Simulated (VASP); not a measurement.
# HC24 in VASP: a series of runs

Runs on HC24. Level: PBE+D3(BJ). Tasks: single point, relaxation of the atoms.

Program: VASP 6.6.1. These are calculated values, not measurements. Logs are shortened: lines on timing, memory, paths and dates and some standing lists are left out, and cuts for length are marked.

### 1 The cell of the first run

The cell holds a slab with vacuum, 25 atoms: a = 4.930 Å, b = 4.930 Å, c = 25.744 Å, α = 90.00°, β = 90.00°, γ = 120.00°.

### 2 Single point, PBE+D3(BJ)

INCAR

```
PREC = Accurate
ENCUT = 520
EDIFF = 1E-7
ISMEAR = 0
SIGMA = 0.1
LREAL = Auto
LASPH = T
NELM = 80
ALGO = Normal
ISIF = 2
LWAVE = F
LCHARG = F
LDIPOL = T
IDIPOL = 3
DIPOL = 0.5 0.5 0.468
GGA = PE
IVDW = 12
NBANDS = 66
```

KPOINTS

```
Automatic mesh
0
Gamma
  6 6 1
```

POSCAR

```
HC24
1.0
    4.9299480888      0.0000000000      0.0000000000
   -2.4649740444      4.2694602842      0.0000000000
    0.0000000000      0.0000000000     25.7441730096
C H
24 1
Direct
    0.0000000000      0.0000000000      0.3301718023
    0.0000000000      0.5000000000      0.3301718023
    0.5000000000      0.0000000000      0.3301718023
    0.5000000000      0.5000000000      0.3301718023
    0.1666666667      0.3333333333      0.3301718023
    0.1666666667      0.8333333333      0.3301718023
    0.6666666667      0.3333333333      0.3301718023
    0.6666666667      0.8333333333      0.3301718023
    0.0022433594     -0.0023229768      0.4611107125
    0.0022508959      0.4977491041      0.4611028297
    0.5022724342     -0.0022724342      0.4611287262
    0.5023229768      0.4977566406      0.4611107125
    0.3356312539      0.1643687461      0.4611113987
    0.3356269213      0.6644194115      0.4610947541
    0.8355805885      0.1643730787      0.4610947541
    0.8356131263      0.6643868737      0.4610167087
    0.0044036019     -0.0139867889      0.5900326855
    0.0044305415      0.4955694585      0.5900278577
    0.5075868785     -0.0075868785      0.5920041524
    0.5139867889      0.4955963981      0.5900326855
    0.1742880838      0.3257119162      0.6022770328
    0.1722789654      0.8247158258      0.5899255017
    0.6752841742      0.3277210346      0.5899255017
    0.6752541603      0.8247458397      0.5899343464
    0.1743967249      0.3256032751      0.6462140964
```

Potentials or basis: VASP PAW PBE potentials, release 64 (C, H).

Run with:

```
> cat potpaw_PBE.64/C/POTCAR potpaw_PBE.64/H/POTCAR > POTCAR
> mpirun -np 1 vasp_std > vasp.out
```

OUTCAR:

```text
PREC = Accurate
   ENCUT = 520
   EDIFF = 1E-7
   ISMEAR = 0
   LREAL = Auto
   LASPH = T
   NELM = 80
   ISIF = 2
   GGA = PE
   IVDW = 12
 IVDW          = 12

 ion  position               nearest neighbor table
   1  0.000  0.000  0.330-   5 1.42   8 1.42   6 1.42
   2  0.000  0.500  0.330-   6 1.42   7 1.42   5 1.42
   3  0.500  0.000  0.330-   7 1.42   6 1.42   8 1.42
   4  0.500  0.500  0.330-   8 1.42   5 1.42   7 1.42
   5  0.167  0.333  0.330-   1 1.42   4 1.42   2 1.42
   6  0.167  0.833  0.330-   2 1.42   3 1.42   1 1.42
[... 12 lines left out ...]
  19  0.508  0.992  0.592-  23 1.43  22 1.43  24 1.43
  20  0.514  0.496  0.590-  24 1.41  23 1.41  21 1.48
  21  0.174  0.326  0.602-  25 1.13  17 1.48  20 1.48  18 1.48
  22  0.172  0.825  0.590-  18 1.41  17 1.41  19 1.43
  23  0.675  0.328  0.590-  18 1.41  20 1.41  19 1.43
  24  0.675  0.825  0.590-  20 1.41  17 1.41  19 1.43
  25  0.174  0.326  0.646-  21 1.13

  LATTYP: Found a hexagonal cell.
 ALAT       =     4.9299480888
 C/A-ratio  =     5.2219967728

  Lattice vectors:

 A1 = (   4.9299480888,   0.0000000000,   0.0000000000)
 A2 = (  -2.4649740444,   4.2694602842,   0.0000000000)
 A3 = (   0.0000000000,   0.0000000000,  25.7441730096)

Analysis of symmetry for initial positions (statically):
=====================================================================
 Subroutine PRICEL returns:
 Original cell was already a primitive cell.

 Routine SETGRP: Setting up the symmetry group for a
 hexagonal supercell.

 Subroutine GETGRP returns: Found  2 space group operations
 (whereof  1 operations were pure point group operations)
 out of a pool of 24 trial point group operations.

The static configuration has the point symmetry C_1 .
 The point group associated with its full space group is C_1h.

Analysis of symmetry for dynamics (positions and initial velocities):
=====================================================================
 Subroutine PRICEL returns:
 Original cell was already a primitive cell.

 Routine SETGRP: Setting up the symmetry group for a
 hexagonal supercell.

 Subroutine GETGRP returns: Found  2 space group operations
 (whereof  1 operations were pure point group operations)
 out of a pool of 24 trial point group operations.

The dynamic configuration has the point symmetry C_1 .
 The point group associated with its full space group is C_1h.

 Subroutine INISYM returns: Found  2 space group operations
 (whereof  1 operations are pure point group operations),
 and found     1 'primitive' translations

----------------------------------------------------------------------------------------

                                     Primitive cell

  volume of cell :     541.8690

  direct lattice vectors                    reciprocal lattice vectors
     4.929948089  0.000000000  0.000000000     0.202841892  0.117110821  0.000000000
    -2.464974044  4.269460284  0.000000000     0.000000000  0.234221642  0.000000000
     0.000000000  0.000000000 25.744173010     0.000000000  0.000000000  0.038843741

  length of vectors
     4.929948089  4.929948089 25.744173010     0.234221642  0.234221642  0.038843741

  position of ions in fractional coordinates (direct lattice)
     0.000000000  0.000000000  0.330171802
     0.000000000  0.500000000  0.330171802
     0.500000000  0.000000000  0.330171802
     0.500000000  0.500000000  0.330171802
     0.166666667  0.333333333  0.330171802
     0.166666667  0.833333333  0.330171802
[... 17 lines left out ...]
     0.675254160  0.824745840  0.589934346
     0.174396725  0.325603275  0.646214096

  ion indices of the primitive-cell ions
   primitive index   ion index
                 1           1
                 2           2
                 3           3
                 4           4
                 5           5
                 6           6
[... 17 lines left out ...]
                24          24
                25          25

----------------------------------------------------------------------------------------

 KPOINTS: Automatic mesh

Automatic generation of k-mesh.
 Grid dimensions read from file:
 generate k-points for:    6    6    1

 Generating k-lattice:

  Cartesian coordinates                     Fractional coordinates (reciprocal lattice)
     0.033806982  0.019518470  0.000000000     0.166666667  0.000000000  0.000000000
     0.000000000  0.039036940  0.000000000     0.000000000  0.166666667  0.000000000
     0.000000000  0.000000000  0.038843741     0.000000000  0.000000000  1.000000000

  Length of vectors
     0.039036940  0.039036940  0.038843741

  Shift w.r.t. Gamma in fractional coordinates (k-lattice)
     0.000000000  0.000000000  0.000000000

 Subroutine IBZKPT returns following result:
 ===========================================

 Found     13 irreducible k-points:

 Following reciprocal coordinates:
            Coordinates               Weight
  0.000000  0.000000  0.000000      1.000000
  0.166667  0.000000  0.000000      4.000000
 -0.166667  0.166667  0.000000      2.000000
  0.333333  0.000000  0.000000      4.000000
 -0.333333  0.333333  0.000000      2.000000
  0.500000  0.000000  0.000000      2.000000
  0.500000  0.500000  0.000000      1.000000
  0.166667  0.166667  0.000000      2.000000
 -0.166667  0.333333  0.000000      4.000000
  0.333333  0.166667  0.000000      4.000000
 -0.166667  0.500000  0.000000      4.000000
  0.500000  0.333333  0.000000      4.000000
  0.333333  0.333333  0.000000      2.000000
   k-points           NKPTS =     13   k-points in BZ     NKDIM =     13   number of bands    NBANDS=     66
   number of dos      NEDOS =    301   number of ions     NIONS =     25
   total plane-waves  NPLWV = 307200
   dimension x,y,z NGX =    40 NGY =   40 NGZ =  192
   dimension x,y,z NGXF=    80 NGYF=   80 NGZF=  384
   ions per type =              24   1
   NGX,Y,Z   is equivalent  to a cutoff of  13.49, 13.49, 12.40 a.u.
   NGXF,Y,Z  is equivalent  to a cutoff of  26.98, 26.98, 24.80 a.u.
 SYSTEM =  unknown system
   PREC   = accura    normal or accurate (medium, high low for compatibility)
   ISTART =      0    job   : 0-new  1-cont  2-samecut
   ICHARG =      2    charge: 1-file 2-atom 10-const
   ISPIN  =      1    spin polarized calculation?
   LNONCOLLINEAR =      F non collinear calculations
   LSORBIT =      F    spin-orbit coupling
   LASPH  =      T    aspherical Exc in radial PAW
   ENCUT  =  520.0 eV  38.22 Ry    6.18 a.u.   9.17  9.17 47.87*2*pi/ulx,y,z
   NELM   =     80;   NELMIN=  2; NELMDL= -5     # of ELM steps
   EDIFF  = 0.1E-06   stopping-criterion for ELM
   LREAL  =      T    real-space projection
   EDIFFG = 0.1E-05   stopping-criterion for IOM
   NSW    =      0    number of steps for IOM
   IBRION =     -1    ionic relax: 0-MD 1-quasi-New 2-CG
   NFREE  =      0    steps in history (QN), initial steepest desc. (CG)
   ISIF   =      2    stress and relaxation
   ISYM   =      2    0-nonsym 1-usesym 2-fastsym
   POTIM  = 0.5000    time-step for ionic-motion
   TEBEG  =    0.0;   TEEND  =   0.0 temperature during run
   PSTRESS=    0.0 pullay stress
   NELECT =      97.0000    total number of electrons
   NUPDOWN=      -1.0000    fix difference up-down
   EMIN   =  10.00;   EMAX   =-10.00  energy-range for DOS
   EFERMI =   0.00;   METHOD = LEGACY
   ISMEAR =     0;   SIGMA  =   0.10  broadening in eV -4-tet -1-fermi 0-gaus
   EFERMI_NEDOS =   21; number of points for ismear=-14 and -15
   IALGO  =     38    algorithm
   IMIX   =      4    mixing-type and parameters
     AMIX     =   0.40;   BMIX     =  1.00
     AMIX_MAG =   1.60;   BMIX_MAG =  1.00
  volume/ion in A,a.u.               =      21.67       146.27
  Fermi-wavevector in a.u.,A,eV,Ry     =   0.922644  1.743544 11.582249  0.851271
  Thomas-Fermi vector in A             =   2.048193
   LORBIT       =      0    0 simple, 1 ext, 2 COOP (PROOUT), +10 PAW based schemes
   GGA     = PE    functional components
   LHFCALC =     F    Hartree Fock is set to
   AEXX    =    0.0000 exact exchange contribution
   IVDW    =    12    specifies the selected vdW correction
   LEPSILON=     F    determine dielectric tensor
   LRPA    =     F    only Hartree local field effects (RPA)
 non-spin polarized calculation
 Gauss-broadening in eV      SIGMA  =   0.10
  energy-cutoff  :      520.00
  volume of cell :      541.87
 maximum number of plane-waves:     14642
 NGX is ok and might be reduce to    40

 dipolmoment           0.000000      0.000000      0.129702 electrons x Angstroem

 number of electron      97.0000001 magnetization

 dipolmoment           0.000000      0.000000     -0.090056 electrons x Angstroem

 Free energy of the ion-electron system (eV)
  ---------------------------------------------------
  ext. energy  EPLUGINS =         0.00000000
  ---------------------------------------------------
  free energy    TOTEN  =      -222.96305224 eV

  energy without entropy =     -222.92228583  energy(sigma->0) =     -222.94266904

 E-fermi :  -0.4819     XC(G=0):  -4.4701

 val. band max:       -0.5115036636   @ k =   0.1667   0.1667   0.0000
 cond. band min:      -0.4683786554   @ k =   0.3333   0.3333   0.0000
 fundamental gap:      0.0431250083
 Fermi energy:        -0.4819022565

 k-point     1 :       0.0000    0.0000    0.0000
  band No.  band energies     occupation
      1     -20.2257      2.00000
      2     -20.0559      2.00000
      3     -19.9187      2.00000
      4     -15.0930      2.00000
      5     -14.9631      2.00000
      6     -14.9630      2.00000
[... 52 lines left out ...]
     59       3.1200      0.00000
     60       3.4291      0.00000

 k-point     2 :       0.1667    0.0000    0.0000
  band No.  band energies     occupation
      1     -20.0609      2.00000
      2     -19.8913      2.00000
      3     -19.7554      2.00000
      4     -16.2390      2.00000
      5     -16.0627      2.00000
      6     -15.9552      2.00000
[... 689 lines left out ...]
      3     -18.1643      2.00000
      4     -18.1102      2.00000
      5     -18.1054      2.00000
      6     -18.0627      2.00000
[... 52 lines left out ...]
     59       5.7671      0.00000
     60       5.7689      0.00000
 [bands above 60 left out]

------------------------ aborting loop because EDIFF is reached ----------------------------------------

 vacuum level on the upper side and lower side of the slab       (xc-potential included)        -0.451         0.300

 Edisp (eV)   -3.19137

 E8    (eV) :    -0.9334

  FORCE on cell =-STRESS in cart. coord.  units (eV):
  Direction    XX          YY          ZZ          XY          YZ          ZX
  --------------------------------------------------------------------------------------
  -------------------------------------------------------------------------------------
  Total       4.03052     4.06112    -0.11632     0.02650    -0.00152     0.00262
  in kB      11.91728    12.00777    -0.34392     0.07836    -0.00448     0.00776
  external pressure =        7.86 kB  Pullay stress =        0.00 kB

 VOLUME and BASIS-vectors are now :
 -----------------------------------------------------------------------------
  energy-cutoff  :      520.00
  volume of cell :      541.87
      direct lattice vectors                 reciprocal lattice vectors
     4.929948089  0.000000000  0.000000000     0.202841892  0.117110821  0.000000000
    -2.464974044  4.269460284  0.000000000     0.000000000  0.234221642  0.000000000
     0.000000000  0.000000000 25.744173010     0.000000000  0.000000000  0.038843741

 POSITION                                       TOTAL-FORCE (eV/Angst)
 -----------------------------------------------------------------------------------
      0.00000      0.00000      8.50000        -0.001710     -0.000134      0.006769
     -1.23249      2.13473      8.50000        -0.002617      0.001511      0.006654
      2.46497      0.00000      8.50000        -0.001698      0.000980      0.006219
      1.23249      2.13473      8.50000        -0.000739      0.001548      0.006769
      0.00000      1.42315      8.50000        -0.003363      0.001942     -0.012422
     -1.23249      3.55788      8.50000        -0.003410      0.001807     -0.013921
[... 17 lines left out ...]
      1.29599      3.52122     15.18737        -0.008514      0.004916     -0.001555
      0.05716      1.39015     16.63625        -0.002718      0.001569      0.034214
 -----------------------------------------------------------------------------------
    total drift:                                0.060607     -0.034992     -0.021475

  FREE ENERGIE OF THE ION-ELECTRON SYSTEM (eV)
  ---------------------------------------------------
  free  energy   TOTEN  =      -226.1544218055 eV

  energy  without entropy=     -226.1136553940  energy(sigma->0) =     -226.13403860

 vacuum level on the upper side and lower side of the slab         2.987         3.752
```

Wall time 31 min (1 thread of Intel Xeon Platinum 8375C at 2.90GHz (Ice Lake), shared host); peak memory 0.77 GiB.

What came out:

```yaml
Free_energy: -226.1544 eV
Largest_force: 0.034 eV/Å
Band_gap_on_the_k_mesh: zero (an odd number of electrons rules out a gap without spin polarisation)
Dispersion_energy_per_atom: -0.128 eV
```

Forces in eV/Å, atoms in the order of the input:
```
C   -0.002  0.000  0.007
C   -0.003  0.002  0.007
C   -0.002  0.001  0.006
C   -0.001  0.002  0.007
C   -0.003  0.002 -0.012
C   -0.003  0.002 -0.014
C   -0.003  0.002 -0.014
C   -0.003  0.002 -0.014
C    0.008 -0.004  0.002
C    0.008 -0.004  0.001
C    0.007 -0.004 -0.002
C    0.008 -0.005  0.002
C    0.001 -0.001  0.003
C    0.003 -0.001  0.004
C    0.003 -0.002  0.004
C    0.003 -0.002 -0.002
C   -0.002  0.010 -0.001
C    0.009 -0.005 -0.006
C   -0.002  0.001  0.005
C   -0.009 -0.003 -0.001
C   -0.006  0.003 -0.007
C    0.003  0.005 -0.003
C   -0.003 -0.005 -0.003
C   -0.009  0.005 -0.002
H   -0.003  0.002  0.034
```

Levels at points of the mesh, in eV from the Fermi level:
```csv
k point,band 46,band 47,band 48,band 49,band 50,band 51
"(0.00, 0.00, 0.00)",-2.22,-2.17,-2.16,-0.26,1.45,1.47
"(0.50, 0.00, 0.00)",-2.75,-2.38,-2.23,0.19,2.55,2.66
"(0.50, 0.50, 0.00)",-2.75,-2.38,-2.23,0.19,2.53,2.67
```

Caveat: an odd number of electrons without spin polarisation forces a metal; a magnetic or distorted state may lie lower.

[end of part 1 of 2]

The gap in the log of VASP goes by the Fermi energy; the results here count the filled bands.